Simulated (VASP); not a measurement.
# Lu3TaN (Pm-3m) in VASP: single point with PBE

Aim: the single point of Lu3TaN with PBE.

Program: VASP 6.6.1. These are calculated values, not measurements. Logs are shortened: lines on timing, memory, paths and dates and some standing lists are left out, and cuts for length are marked.

## Step 1: The cell of the first run

The structure is cubic, space group Pm-3m (No. 221). The conventional cell has a = 4.541 Å, b = 4.541 Å, c = 4.541 Å, α = 90.00°, β = 90.00°, γ = 90.00°. Within 4.2 Å of Ta (site symmetry m-3m) lie 12 Lu at 3.21 Å and 8 N at 3.93 Å. Within 3.0 Å of Lu (site symmetry 4/mmm) lie 2 N at 2.27 Å. N (site symmetry m-3m) has 6 Lu at 2.27 Å within 3.0 Å.

## Step 2: Single point, PBE

POSCAR reads:

```
Lu3TaN
1.0
    4.5409890000      0.0000000000      0.0000000000
    0.0000000000      4.5409890000      0.0000000000
    0.0000000000      0.0000000000      4.5409890000
Ta Lu N
1 3 1
Direct
    0.0000000000      0.0000000000      0.0000000000
    0.5000000000      0.5000000000      0.0000000000
    0.0000000000      0.5000000000      0.5000000000
    0.5000000000      0.0000000000      0.5000000000
    0.5000000000      0.5000000000      0.5000000000
```

INCAR.step1 reads:

```
PREC = Accurate
ENCUT = 520
EDIFF = 1E-6
ISMEAR = -1
SIGMA = 0.1
LREAL = False
LASPH = True
NELM = 120
ALGO = Normal
ISIF = 2
LWAVE = False
LCHARG = True
LMAXMIX = 4
GGA = PE
NBANDS = 54
GGA_COMPAT = False
NEDOS = 2001
LORBIT = 11
```

KPOINTS.step1 reads:

```
Automatic mesh
0
Gamma
  8 8 8
```

INCAR.step2 reads:

```
PREC = Accurate
ENCUT = 520
EDIFF = 1E-6
ISMEAR = -5
SIGMA = 0.1
LREAL = False
LASPH = True
NELM = 120
ALGO = Normal
ISIF = 2
LWAVE = False
LCHARG = False
LMAXMIX = 4
GGA = PE
LORBIT = 11
NEDOS = 2001
ICHARG = 11
GGA_COMPAT = False
```

KPOINTS.step2 reads:

```
Automatic mesh
0
Gamma
  12 12 12
```

Potentials or basis: VASP PAW PBE potentials, release 64 (Ta_pv, Lu, N).

Launch:

```console
$ cat potpaw_PBE.64/Ta_pv/POTCAR potpaw_PBE.64/Lu/POTCAR potpaw_PBE.64/N/POTCAR > POTCAR
$ cp INCAR.step1 INCAR
$ cp KPOINTS.step1 KPOINTS
$ mpirun -np 1 vasp_std > vasp.out
$ cp INCAR.step2 INCAR
$ cp KPOINTS.step2 KPOINTS
$ mpirun -np 1 vasp_std > vasp.out
```

OUTCAR:

```text
PREC = Accurate
   ENCUT = 520
   EDIFF = 1E-6
   ISMEAR = -5
   LREAL = False
   LASPH = True
   NELM = 120
   ISIF = 2
   GGA = PE
   LORBIT = 11
   ICHARG = 11

 ion  position               nearest neighbor table
   1  0.000  0.000  0.000-   2 3.21   3 3.21   4 3.21   3 3.21   4 3.21   2 3.21   3 3.21   3 3.21
                             2 3.21   4 3.21   4 3.21   2 3.21
   2  0.500  0.500  0.000-   5 2.27   5 2.27   4 3.21   1 3.21   3 3.21   4 3.21   3 3.21   1 3.21
                             4 3.21   4 3.21   1 3.21   3 3.21   3 3.21   1 3.21
   3  0.000  0.500  0.500-   5 2.27   5 2.27   4 3.21   1 3.21   1 3.21   2 3.21   1 3.21   4 3.21
                             1 3.21   2 3.21   4 3.21   2 3.21   2 3.21   4 3.21
   4  0.500  0.000  0.500-   5 2.27   5 2.27   3 3.21   1 3.21   1 3.21   2 3.21   2 3.21   3 3.21
                             2 3.21   2 3.21   1 3.21   3 3.21   1 3.21   3 3.21
   5  0.500  0.500  0.500-   2 2.27   3 2.27   4 2.27   2 2.27   4 2.27   3 2.27

  LATTYP: Found a simple cubic cell.
 ALAT       =     4.5409890000

  Lattice vectors:

 A1 = (   4.5409890000,   0.0000000000,   0.0000000000)
 A2 = (   0.0000000000,   4.5409890000,   0.0000000000)
 A3 = (   0.0000000000,   0.0000000000,   4.5409890000)

Analysis of symmetry for initial positions (statically):
=====================================================================
 Subroutine PRICEL returns:
 Original cell was already a primitive cell.

 Routine SETGRP: Setting up the symmetry group for a
 simple cubic supercell.

 Subroutine GETGRP returns: Found 48 space group operations
 (whereof 48 operations were pure point group operations)
 out of a pool of 48 trial point group operations.

The static configuration has the point symmetry O_h .

Analysis of symmetry for dynamics (positions and initial velocities):
=====================================================================
 Subroutine PRICEL returns:
 Original cell was already a primitive cell.

 Routine SETGRP: Setting up the symmetry group for a
 simple cubic supercell.

 Subroutine GETGRP returns: Found 48 space group operations
 (whereof 48 operations were pure point group operations)
 out of a pool of 48 trial point group operations.

The dynamic configuration has the point symmetry O_h .

 Subroutine INISYM returns: Found 48 space group operations
 (whereof 48 operations are pure point group operations),
 and found     1 'primitive' translations

----------------------------------------------------------------------------------------

                                     Primitive cell

  volume of cell :      93.6378

  direct lattice vectors                    reciprocal lattice vectors
     4.540989000  0.000000000  0.000000000     0.220216345  0.000000000  0.000000000
     0.000000000  4.540989000  0.000000000     0.000000000  0.220216345  0.000000000
     0.000000000  0.000000000  4.540989000     0.000000000  0.000000000  0.220216345

  length of vectors
     4.540989000  4.540989000  4.540989000     0.220216345  0.220216345  0.220216345

  position of ions in fractional coordinates (direct lattice)
     0.000000000  0.000000000  0.000000000
     0.500000000  0.500000000  0.000000000
     0.000000000  0.500000000  0.500000000
     0.500000000  0.000000000  0.500000000
     0.500000000  0.500000000  0.500000000

  ion indices of the primitive-cell ions
   primitive index   ion index
                 1           1
                 2           2
                 3           3
                 4           4
                 5           5

----------------------------------------------------------------------------------------

 KPOINTS: Automatic mesh

Automatic generation of k-mesh.
 Grid dimensions read from file:
 generate k-points for:   12   12   12

 Generating k-lattice:

  Cartesian coordinates                     Fractional coordinates (reciprocal lattice)
     0.018351362  0.000000000  0.000000000     0.083333333  0.000000000  0.000000000
     0.000000000  0.018351362  0.000000000     0.000000000  0.083333333  0.000000000
     0.000000000  0.000000000  0.018351362     0.000000000  0.000000000  0.083333333

  Length of vectors
     0.018351362  0.018351362  0.018351362

  Shift w.r.t. Gamma in fractional coordinates (k-lattice)
     0.000000000  0.000000000  0.000000000

 TETIRR: Found    854 inequivalent tetrahedra from    10368

 Subroutine IBZKPT returns following result:
 ===========================================

 Found     84 irreducible k-points:

 Following reciprocal coordinates:
            Coordinates               Weight
  0.000000  0.000000  0.000000      1.000000
  0.083333  0.000000  0.000000      6.000000
  0.166667  0.000000  0.000000      6.000000
  0.250000  0.000000  0.000000      6.000000
  0.333333  0.000000  0.000000      6.000000
  0.416667  0.000000  0.000000      6.000000
[... 16 lines left out ...]
  0.333333  0.333333  0.000000     12.000000
  0.416667  0.333333  0.000000     24.000000
 [... further k-points ...]
   k-points           NKPTS =     84   k-points in BZ     NKDIM =     84   number of bands    NBANDS=     54
   number of dos      NEDOS =   2001   number of ions     NIONS =      5
   total plane-waves  NPLWV =  46656
   dimension x,y,z NGX =    36 NGY =   36 NGZ =   36
   dimension x,y,z NGXF=    72 NGYF=   72 NGZF=   72
   ions per type =               1   3   1
   NGX,Y,Z   is equivalent  to a cutoff of  13.18, 13.18, 13.18 a.u.
   NGXF,Y,Z  is equivalent  to a cutoff of  26.36, 26.36, 26.36 a.u.
 SYSTEM =  unknown system
   PREC   = accura    normal or accurate (medium, high low for compatibility)
   ISTART =      0    job   : 0-new  1-cont  2-samecut
   ICHARG =     11    charge: 1-file 2-atom 10-const
   ISPIN  =      1    spin polarized calculation?
   LNONCOLLINEAR =      F non collinear calculations
   LSORBIT =      F    spin-orbit coupling
   LASPH  =      T    aspherical Exc in radial PAW
   ENCUT  =  520.0 eV  38.22 Ry    6.18 a.u.   8.44  8.44  8.44*2*pi/ulx,y,z
   NELM   =    120;   NELMIN=  2; NELMDL=  0     # of ELM steps
   EDIFF  = 0.1E-05   stopping-criterion for ELM
   LREAL  =      F    real-space projection
   EDIFFG = 0.1E-04   stopping-criterion for IOM
   NSW    =      0    number of steps for IOM
   IBRION =     -1    ionic relax: 0-MD 1-quasi-New 2-CG
   NFREE  =      0    steps in history (QN), initial steepest desc. (CG)
   ISIF   =      2    stress and relaxation
   ISYM   =      2    0-nonsym 1-usesym 2-fastsym
   POTIM  = 0.5000    time-step for ionic-motion
   TEBEG  =    0.0;   TEEND  =   0.0 temperature during run
   PSTRESS=    0.0 pullay stress
   NELECT =      91.0000    total number of electrons
   NUPDOWN=      -1.0000    fix difference up-down
   EMIN   =  10.00;   EMAX   =-10.00  energy-range for DOS
   EFERMI =   0.00;   METHOD = LEGACY
   ISMEAR =    -5;   SIGMA  =   0.10  broadening in eV -4-tet -1-fermi 0-gaus
   EFERMI_NEDOS =   21; number of points for ismear=-14 and -15
   IALGO  =     38    algorithm
   IMIX   =      4    mixing-type and parameters
     AMIX     =   0.40;   BMIX     =  1.00
     AMIX_MAG =   1.60;   BMIX_MAG =  1.00
  volume/ion in A,a.u.               =      18.73       126.38
  Fermi-wavevector in a.u.,A,eV,Ry     =   1.621579  3.064340 35.776782  2.629519
  Thomas-Fermi vector in A             =   2.715332
   LORBIT       =     11    0 simple, 1 ext, 2 COOP (PROOUT), +10 PAW based schemes
   GGA     = PE    functional components
   LHFCALC =     F    Hartree Fock is set to
   AEXX    =    0.0000 exact exchange contribution
   IVDW    =     0    specifies the selected vdW correction
   LEPSILON=     F    determine dielectric tensor
   LRPA    =     F    only Hartree local field effects (RPA)
 non-spin polarized calculation
 Fermi weights with tetrahedron method with Bloechl corrections
  energy-cutoff  :      520.00
  volume of cell :       93.64
 maximum number of plane-waves:      2560
 NGX is ok and might be reduce to    36

 number of electron      91.0000037 magnetization

 Free energy of the ion-electron system (eV)
  ---------------------------------------------------
  ext. energy  EPLUGINS =         0.00000000
  ---------------------------------------------------
  free energy    TOTEN  =       -35.16796701 eV

  energy without entropy =      -35.16796701  energy(sigma->0) =      -35.16796701

 E-fermi :   3.5899     XC(G=0): -12.0318

 val. band max:        3.6188459281   @ k =   0.4167   0.1667   0.0000
 cond. band min:       3.5698410505   @ k =   0.5000   0.4167   0.0000
 fundamental gap:     -0.0490048776
 Fermi energy:         3.5899090007

 k-point     1 :       0.0000    0.0000    0.0000
  band No.  band energies     occupation
      1     -51.5889      2.00000
      2     -51.5051      2.00000
      3     -51.5051      2.00000
      4     -30.4388      2.00000
      5     -30.4388      2.00000
      6     -30.4388      2.00000
[... 46 lines left out ...]
     53       8.1880      0.00000
     54       8.1880      0.00000

 k-point     2 :       0.0833    0.0000    0.0000
  band No.  band energies     occupation
      1     -51.5877      2.00000
      2     -51.5064      2.00000
      3     -51.5051      2.00000
      4     -30.4388      2.00000
      5     -30.4387      2.00000
      6     -30.4387      2.00000
[... 46 lines left out ...]
     53       8.1149      0.00000
     54       8.2048      0.00000
[... 1195 lines left out ...]
     53       6.9014      0.00000
     54       8.4335      0.00000

 k-point    24 :       0.4167    0.3333    0.0000
  band No.  band energies     occupation
      1     -51.5503      2.00000
      2     -51.5299      2.00000
      3     -51.5183      2.00000
      4     -30.4413      2.00000
      5     -30.4402      2.00000
      6     -30.4356      2.00000
[... 46 lines left out ...]
     53       7.4680      0.00000
     54       8.1091      0.00000

 [... further k-points ...]

------------------------ aborting loop because EDIFF is reached ----------------------------------------

  FORCE on cell =-STRESS in cart. coord.  units (eV):
  Direction    XX          YY          ZZ          XY          YZ          ZX
  --------------------------------------------------------------------------------------
  -------------------------------------------------------------------------------------
  Total        5.1383332      5.1383332      5.1383332     -0.0000000     -0.0000000      0.0000000
  in kB       87.9187481     87.9187481     87.9187481     -0.0000000     -0.0000000      0.0000000
  external PRESSURE =      87.9187481 kB  Pullay stress =       0.0000000 kB

 VOLUME and BASIS-vectors are now :
 -----------------------------------------------------------------------------
  energy-cutoff  :      520.00
  volume of cell :       93.64
      direct lattice vectors                 reciprocal lattice vectors
     4.540989000  0.000000000  0.000000000     0.220216345  0.000000000  0.000000000
     0.000000000  4.540989000  0.000000000     0.000000000  0.220216345  0.000000000
     0.000000000  0.000000000  4.540989000     0.000000000  0.000000000  0.220216345

 POSITION                                       TOTAL-FORCE (eV/Angst)
 -----------------------------------------------------------------------------------
      0.00000      0.00000      0.00000         0.000000      0.000000      0.000000
      2.27049      2.27049      0.00000         0.000000      0.000000      0.000000
      0.00000      2.27049      2.27049         0.000000      0.000000      0.000000
      2.27049      0.00000      2.27049         0.000000      0.000000      0.000000
      2.27049      2.27049      2.27049         0.000000      0.000000      0.000000
 -----------------------------------------------------------------------------------
    total drift:                                0.000000      0.000000      0.000000

  FREE ENERGIE OF THE ION-ELECTRON SYSTEM (eV)
  ---------------------------------------------------
  free  energy   TOTEN  =       -35.1679670065 eV

  energy  without entropy=      -35.1679670065  energy(sigma->0) =      -35.16796701

 total charge

# of ion       s       p       d       f       tot
--------------------------------------------------
    1        0.379   6.063   2.306   0.000   8.747
    2        2.318   6.107   1.065  14.009  23.499
    3        2.318   6.107   1.065  14.009  23.499
    4        2.318   6.107   1.065  14.009  23.499
    5        1.252   2.521   0.000   0.000   3.773
--------------------------------------------------
tot          8.585  26.905   5.501  42.028  83.019
```

Run time: 14 min. Hardware: 1 thread of Oxide Virtual Turin-like, shared host; peak memory 0.44 GiB.

Results:

```yaml
Valence_electrons_inside_the_program's_atomic_spheres: Ta 8.75; Lu 23.50; N 3.77
```

Levels at points of the mesh, in eV from the Fermi level:
```
           k point  band 42  band 43  band 44  band 45  band 46  band 47  band 48  band 49  band 50  band 51
(0.00, 0.00, 0.00)    -1.51    -1.51    -1.44    -1.44    -1.44     2.14     2.14     2.14     4.22     4.22
(0.50, 0.00, 0.00)    -2.23    -1.30    -0.44     0.51     0.55     0.55     0.85     0.85     1.26     2.55
(0.50, 0.50, 0.00)    -1.19    -0.87    -0.87    -0.03    -0.03     0.01     0.53     1.65     2.25     2.25
(0.50, 0.50, 0.50)    -1.11    -1.11    -1.11     0.98     0.98     1.05     1.05     1.05     2.74     2.74
```

Caveat: spin-orbit coupling is left out, which moves the levels of the heavy elements.
